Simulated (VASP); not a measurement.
# Ge (Fd-3m) in VASP: a series of runs

The runs below take Ge through single point, with PBE.

All numbers are computed with VASP 6.6.1; they aren't measurements. Logs are shortened: lines on timing, memory, paths and dates and some standing lists are left out, and cuts for length are marked.

### Step 1. The cell of the first run

It takes space group Fd-3m (No. 227, cubic). The conventional cell has a = 5.761 Å, b = 5.761 Å, c = 5.761 Å, α = 90.00°, β = 90.00°, γ = 90.00°. Within 3.3 Å of Ge (site symmetry -43m) lie 4 Ge at 2.49 Å.

### Step 2. Single point, PBE

INCAR

```
SYSTEM = Ge
PREC = Accurate ; ENCUT = 500
EDIFF = 1E-6 ; ISMEAR = 0
SIGMA = 0.01 ; LREAL = .FALSE.
LASPH = .TRUE. ; NELM = 120
ALGO = Normal ; ISIF = 2
LWAVE = .FALSE. ; LCHARG = .FALSE.
GGA = PE ; NBANDS = 21
GGA_COMPAT = .FALSE.
```

KPOINTS

```
regular mesh
0
G
  12 12 12
  0 0 0
```

POSCAR

```
Ge
1.0
    0.0000000000      2.8805073882      2.8805073882
    2.8805073882      0.0000000000      2.8805073882
    2.8805073882      2.8805073882      0.0000000000
Ge
2
Direct
    0.0000000000      0.0000000000      0.0000000000
    0.2500000000      0.2500000000      0.2500000000
```

Potentials or basis: VASP PAW PBE potentials, release 64 (Ge_d).

On the command line:

```console
cat potpaw_PBE.64/Ge_d/POTCAR > POTCAR
mpirun -np 1 vasp_std > vasp.out
```

OUTCAR:

```text
SYSTEM = Ge
   PREC = Accurate
   ENCUT = 500
   EDIFF = 1E-6
   ISMEAR = 0
   LREAL = .FALSE.
   LASPH = .TRUE.
   NELM = 120
   ISIF = 2
   GGA = PE

 ion  position               nearest neighbor table
   1  0.000  0.000  0.000-   2 2.49   2 2.49   2 2.49   2 2.49
   2  0.250  0.250  0.250-   1 2.49   1 2.49   1 2.49   1 2.49

  LATTYP: Found a face centered cubic cell.
 ALAT       =     5.7610147764

  Lattice vectors:

 A1 = (   0.0000000000,   2.8805073882,   2.8805073882)
 A2 = (   2.8805073882,   0.0000000000,   2.8805073882)
 A3 = (   2.8805073882,   2.8805073882,   0.0000000000)

Analysis of symmetry for initial positions (statically):
=====================================================================
 Subroutine PRICEL returns:
 Original cell was already a primitive cell.

 Routine SETGRP: Setting up the symmetry group for a
 face centered cubic supercell.

 Subroutine GETGRP returns: Found 48 space group operations
 (whereof 24 operations were pure point group operations)
 out of a pool of 48 trial point group operations.

The static configuration has the point symmetry T_d .
 The point group associated with its full space group is O_h .

Analysis of symmetry for dynamics (positions and initial velocities):
=====================================================================
 Subroutine PRICEL returns:
 Original cell was already a primitive cell.

 Routine SETGRP: Setting up the symmetry group for a
 face centered cubic supercell.

 Subroutine GETGRP returns: Found 48 space group operations
 (whereof 24 operations were pure point group operations)
 out of a pool of 48 trial point group operations.

The dynamic configuration has the point symmetry T_d .
 The point group associated with its full space group is O_h .

 Subroutine INISYM returns: Found 48 space group operations
 (whereof 24 operations are pure point group operations),
 and found     1 'primitive' translations

----------------------------------------------------------------------------------------

                                     Primitive cell

  volume of cell :      47.8010

  direct lattice vectors                    reciprocal lattice vectors
     0.000000000  2.880507388  2.880507388    -0.173580530  0.173580530  0.173580530
     2.880507388  0.000000000  2.880507388     0.173580530 -0.173580530  0.173580530
     2.880507388  2.880507388  0.000000000     0.173580530  0.173580530 -0.173580530

  length of vectors
     4.073652615  4.073652615  4.073652615     0.300650298  0.300650298  0.300650298

  position of ions in fractional coordinates (direct lattice)
     0.000000000  0.000000000  0.000000000
     0.250000000  0.250000000  0.250000000

  ion indices of the primitive-cell ions
   primitive index   ion index
                 1           1
                 2           2

----------------------------------------------------------------------------------------

 KPOINTS: regular mesh

Automatic generation of k-mesh.
 Grid dimensions read from file:
 generate k-points for:   12   12   12

 Generating k-lattice:

  Cartesian coordinates                     Fractional coordinates (reciprocal lattice)
    -0.014465044  0.014465044  0.014465044     0.083333333  0.000000000  0.000000000
     0.014465044 -0.014465044  0.014465044     0.000000000  0.083333333  0.000000000
     0.014465044  0.014465044 -0.014465044     0.000000000  0.000000000  0.083333333

  Length of vectors
     0.025054191  0.025054191  0.025054191

  Shift w.r.t. Gamma in fractional coordinates (k-lattice)
     0.000000000  0.000000000  0.000000000

 Subroutine IBZKPT returns following result:
 ===========================================

 Found     72 irreducible k-points:

 Following reciprocal coordinates:
            Coordinates               Weight
  0.000000  0.000000  0.000000      1.000000
  0.083333  0.000000  0.000000      8.000000
  0.166667  0.000000  0.000000      8.000000
  0.250000  0.000000  0.000000      8.000000
  0.333333  0.000000  0.000000      8.000000
  0.416667  0.000000  0.000000      8.000000
[... 16 lines left out ...]
  0.500000  0.166667  0.000000     24.000000
 -0.416667  0.166667  0.000000     24.000000
 [... further k-points ...]
   k-points           NKPTS =     72   k-points in BZ     NKDIM =     72   number of bands    NBANDS=     21
   number of dos      NEDOS =    301   number of ions     NIONS =      2
   total plane-waves  NPLWV =  27000
   dimension x,y,z NGX =    30 NGY =   30 NGZ =   30
   dimension x,y,z NGXF=    60 NGYF=   60 NGZF=   60
   ions per type =               2
   NGX,Y,Z   is equivalent  to a cutoff of  12.24, 12.24, 12.24 a.u.
   NGXF,Y,Z  is equivalent  to a cutoff of  24.49, 24.49, 24.49 a.u.
 SYSTEM =  Ge
   PREC   = accura    normal or accurate (medium, high low for compatibility)
   ISTART =      0    job   : 0-new  1-cont  2-samecut
   ICHARG =      2    charge: 1-file 2-atom 10-const
   ISPIN  =      1    spin polarized calculation?
   LNONCOLLINEAR =      F non collinear calculations
   LSORBIT =      F    spin-orbit coupling
   LASPH  =      T    aspherical Exc in radial PAW
   ENCUT  =  500.0 eV  36.75 Ry    6.06 a.u.   7.43  7.43  7.43*2*pi/ulx,y,z
   NELM   =    120;   NELMIN=  2; NELMDL= -5     # of ELM steps
   EDIFF  = 0.1E-05   stopping-criterion for ELM
   LREAL  =      F    real-space projection
   EDIFFG = 0.1E-04   stopping-criterion for IOM
   NSW    =      0    number of steps for IOM
   IBRION =     -1    ionic relax: 0-MD 1-quasi-New 2-CG
   NFREE  =      0    steps in history (QN), initial steepest desc. (CG)
   ISIF   =      2    stress and relaxation
   ISYM   =      2    0-nonsym 1-usesym 2-fastsym
   POTIM  = 0.5000    time-step for ionic-motion
   TEBEG  =    0.0;   TEEND  =   0.0 temperature during run
   PSTRESS=    0.0 pullay stress
   NELECT =      28.0000    total number of electrons
   NUPDOWN=      -1.0000    fix difference up-down
   EMIN   =  10.00;   EMAX   =-10.00  energy-range for DOS
   EFERMI =   0.00;   METHOD = LEGACY
   ISMEAR =     0;   SIGMA  =   0.01  broadening in eV -4-tet -1-fermi 0-gaus
   EFERMI_NEDOS =   21; number of points for ismear=-14 and -15
   IALGO  =     38    algorithm
   IMIX   =      4    mixing-type and parameters
     AMIX     =   0.40;   BMIX     =  1.00
     AMIX_MAG =   1.60;   BMIX_MAG =  1.00
  volume/ion in A,a.u.               =      23.90       161.29
  Fermi-wavevector in a.u.,A,eV,Ry     =   1.369773  2.588495 25.528303  1.876277
  Thomas-Fermi vector in A             =   2.495618
   LORBIT       =      0    0 simple, 1 ext, 2 COOP (PROOUT), +10 PAW based schemes
   GGA     = PE    functional components
   LHFCALC =     F    Hartree Fock is set to
   AEXX    =    0.0000 exact exchange contribution
   IVDW    =     0    specifies the selected vdW correction
   LEPSILON=     F    determine dielectric tensor
   LRPA    =     F    only Hartree local field effects (RPA)
 non-spin polarized calculation
 Gauss-broadening in eV      SIGMA  =   0.01
  energy-cutoff  :      500.00
  volume of cell :       47.80
 maximum number of plane-waves:      1243
 NGX is ok and might be reduce to    30

 number of electron      27.9999979 magnetization

 Free energy of the ion-electron system (eV)
  ---------------------------------------------------
  ext. energy  EPLUGINS =         0.00000000
  ---------------------------------------------------
  free energy    TOTEN  =        -9.03557599 eV

  energy without entropy =       -9.03556694  energy(sigma->0) =       -9.03557147

 E-fermi :   4.4813     XC(G=0):  -9.6699

 val. band max:        4.4783240072   @ k =   0.0000   0.0000   0.0000
 cond. band min:       4.5032214743   @ k =   0.5000   0.0000   0.0000
 fundamental gap:      0.0248974671
 Fermi energy:         4.4813434401

 k-point     1 :       0.0000    0.0000    0.0000
  band No.  band energies     occupation
      1     -20.2683      2.00000
      2     -20.2683      2.00000
      3     -20.2683      2.00000
      4     -20.2362      2.00000
      5     -20.2362      2.00000
      6     -20.0532      2.00000
[... 13 lines left out ...]
     20      13.8171      0.00000
     21      13.8171      0.00000

 k-point     2 :       0.0833    0.0000    0.0000
  band No.  band energies     occupation
      1     -20.2719      2.00000
      2     -20.2719      2.00000
      3     -20.2673      2.00000
      4     -20.2312      2.00000
      5     -20.2312      2.00000
      6     -20.0598      2.00000
[... 13 lines left out ...]
     20      13.2890      0.00000
     21      13.2890      0.00000

 k-point     3 :       0.1667    0.0000    0.0000
  band No.  band energies     occupation
      1     -20.2785      2.00000
      2     -20.2785      2.00000
      3     -20.2645      2.00000
      4     -20.2213      2.00000
      5     -20.2213      2.00000
      6     -20.0690      2.00000
[... 13 lines left out ...]
     20      12.7562      0.00000
     21      12.7562      0.00000

 k-point     4 :       0.2500    0.0000    0.0000
  band No.  band energies     occupation
      1     -20.2840      2.00000
      2     -20.2840      2.00000
      3     -20.2606      2.00000
      4     -20.2116      2.00000
      5     -20.2116      2.00000
      6     -20.0768      2.00000
[... 13 lines left out ...]
     20      12.7263      0.00000
     21      12.7263      0.00000

 k-point     5 :       0.3333    0.0000    0.0000
  band No.  band energies     occupation
      1     -20.2875      2.00000
      2     -20.2875      2.00000
      3     -20.2566      2.00000
      4     -20.2047      2.00000
      5     -20.2047      2.00000
      6     -20.0819      2.00000
[... 13 lines left out ...]
     20      13.3194      0.00000
     21      13.3194      0.00000

 k-point     6 :       0.4167    0.0000    0.0000
  band No.  band energies     occupation
      1     -20.2892      2.00000
      2     -20.2892      2.00000
      3     -20.2536      2.00000
      4     -20.2009      2.00000
      5     -20.2009      2.00000
      6     -20.0844      2.00000
[... 13 lines left out ...]
     20      14.4126      0.00000
     21      14.4126      0.00000

 k-point     7 :       0.5000    0.0000    0.0000
  band No.  band energies     occupation
      1     -20.2897      2.00000
      2     -20.2897      2.00000
      3     -20.2525      2.00000
      4     -20.1998      2.00000
      5     -20.1998      2.00000
      6     -20.0850      2.00000
[... 13 lines left out ...]
     20      14.9262      0.00000
     21      15.4191      0.00000
[... 291 lines left out ...]
      1     -20.2856      2.00000
      2     -20.2811      2.00000
      3     -20.2687      2.00000
      4     -20.2144      2.00000
      5     -20.1918      2.00000
      6     -20.1108      2.00000
[... 13 lines left out ...]
     20      13.5413      0.00000
     21      14.2906      0.00000

 k-point    21 :       0.3333    0.1667    0.0000
  band No.  band energies     occupation
      1     -20.2940      2.00000
      2     -20.2858      2.00000
      3     -20.2585      2.00000
      4     -20.2050      2.00000
      5     -20.1822      2.00000
      6     -20.1195      2.00000
[... 13 lines left out ...]
     20      14.0044      0.00000
     21      14.5843      0.00000

 k-point    22 :       0.4167    0.1667    0.0000
  band No.  band energies     occupation
      1     -20.3004      2.00000
      2     -20.2897      2.00000
      3     -20.2473      2.00000
      4     -20.1961      2.00000
      5     -20.1783      2.00000
      6     -20.1213      2.00000
[... 13 lines left out ...]
     20      14.2963      0.00000
     21      15.3978      0.00000

 k-point    23 :       0.5000    0.1667    0.0000
  band No.  band energies     occupation
      1     -20.3039      2.00000
      2     -20.2927      2.00000
      3     -20.2379      2.00000
      4     -20.1885      2.00000
      5     -20.1813      2.00000
      6     -20.1155      2.00000
[... 13 lines left out ...]
     20      15.1366      0.00000
     21      15.4484      0.00000

 k-point    24 :      -0.4167    0.1667    0.0000
  band No.  band energies     occupation
      1     -20.3041      2.00000
      2     -20.2948      2.00000
      3     -20.2330      2.00000
      4     -20.1892      2.00000
      5     -20.1830      2.00000
      6     -20.1039      2.00000
[... 13 lines left out ...]
     20      13.9749      0.00000
     21      14.5887      0.00000

 [... further k-points ...]
[... 5 lines left out ...]
  --------------------------------------------------------------------------------------
  -------------------------------------------------------------------------------------
  Total       -0.0342815     -0.0342815     -0.0342815     -0.0000000      0.0000000      0.0000000
  in kB       -1.1490341     -1.1490341     -1.1490341     -0.0000000      0.0000000      0.0000000
  external PRESSURE =      -1.1490341 kB  Pullay stress =       0.0000000 kB

 VOLUME and BASIS-vectors are now :
 -----------------------------------------------------------------------------
  energy-cutoff  :      500.00
  volume of cell :       47.80
      direct lattice vectors                 reciprocal lattice vectors
     0.000000000  2.880507388  2.880507388    -0.173580530  0.173580530  0.173580530
     2.880507388  0.000000000  2.880507388     0.173580530 -0.173580530  0.173580530
     2.880507388  2.880507388  0.000000000     0.173580530  0.173580530 -0.173580530

 POSITION                                       TOTAL-FORCE (eV/Angst)
 -----------------------------------------------------------------------------------
      0.00000      0.00000      0.00000         0.000000      0.000000      0.000000
      1.44025      1.44025      1.44025        -0.000000     -0.000000     -0.000000
 -----------------------------------------------------------------------------------
    total drift:                                0.000000      0.000000      0.000000

  FREE ENERGIE OF THE ION-ELECTRON SYSTEM (eV)
  ---------------------------------------------------
  free  energy   TOTEN  =        -9.0355759928 eV

  energy  without entropy=       -9.0355669428  energy(sigma->0) =       -9.03557147
```

Run time: 69 s. Hardware: 1 thread of Intel Xeon (Emerald Rapids), shared host; peak memory 0.2 GiB.

What came out:

```
Free energy            : -9.0356 eV
Pressure               : -0.1 GPa
Band gap on the k mesh : zero (filled and empty bands touch)
```

Caveat: semilocal functionals underestimate gaps, and a narrow one can read as zero.

### Step 3. Single point, PBE

This run uses another cell than the first one, of 22.64 Å³/atom.

INCAR

```
PREC     = Accurate       # precision mode
ENCUT    = 500            # plane-wave cutoff, eV
EDIFF    = 1E-6           # SCF threshold, eV
ISMEAR   = 0              # smearing method
SIGMA    = 0.1            # smearing width, eV
LREAL    = False          # projectors in reciprocal space
LASPH    = True           # aspherical terms in the spheres
NELM     = 120            # most SCF steps
ALGO     = Normal         # electronic algorithm
ISIF     = 2              # what is computed and relaxed
LWAVE    = False          # write WAVECAR
LCHARG   = True           # write CHGCAR
GGA      = PE             # functional
LELF     = True           # ELF
LVHAR    = True         
NBANDS   = 21             # bands
GGA_COMPAT= False
```

KPOINTS

```
regular mesh
0
Gamma
  6 6 6
```

POSCAR

```
Ge
1.0
    0.0000000000      2.8290000000      2.8290000000
    2.8290000000      0.0000000000      2.8290000000
    2.8290000000      2.8290000000      0.0000000000
Ge
2
Direct
    0.0000000000      0.0000000000      0.0000000000
    0.2500000000      0.2500000000      0.2500000000
```

Potentials or basis: VASP PAW PBE potentials, release 64 (Ge_d).

On the command line:

```console
cat potpaw_PBE.64/Ge_d/POTCAR > POTCAR
mpirun -np 1 vasp_std > vasp.out
```

It took 16 s on 1 thread of Intel Xeon 8481C, shared host; peak memory 0.16 GiB.

The run converged. Its results:

| Property | Result |
| --- | --- |
| Free energy | -8.9651 eV |
| Pressure | 3.5 GPa |
| Band gap on the k mesh | 0.03 eV |

Levels at points of the mesh, in eV from the valence-band top:
```
           k point  band 11  band 12  band 13  band 14  band 15  band 16  band 17  band 18
(0.00, 0.00, 0.00)   -12.77     0.00     0.00     0.00     0.03     2.55     2.55     2.55
(0.50, 0.00, 0.00)   -10.68    -7.60    -1.41    -1.41     0.18     3.75     3.75     7.13
(0.50, 0.50, 0.00)    -8.89    -8.89    -3.07    -3.07     0.75     0.75     9.52     9.52
```

Caveat: the cell stands under pressure. A k mesh can miss the band edges.

The gap in the log of VASP goes by the Fermi energy; the results here count the filled bands.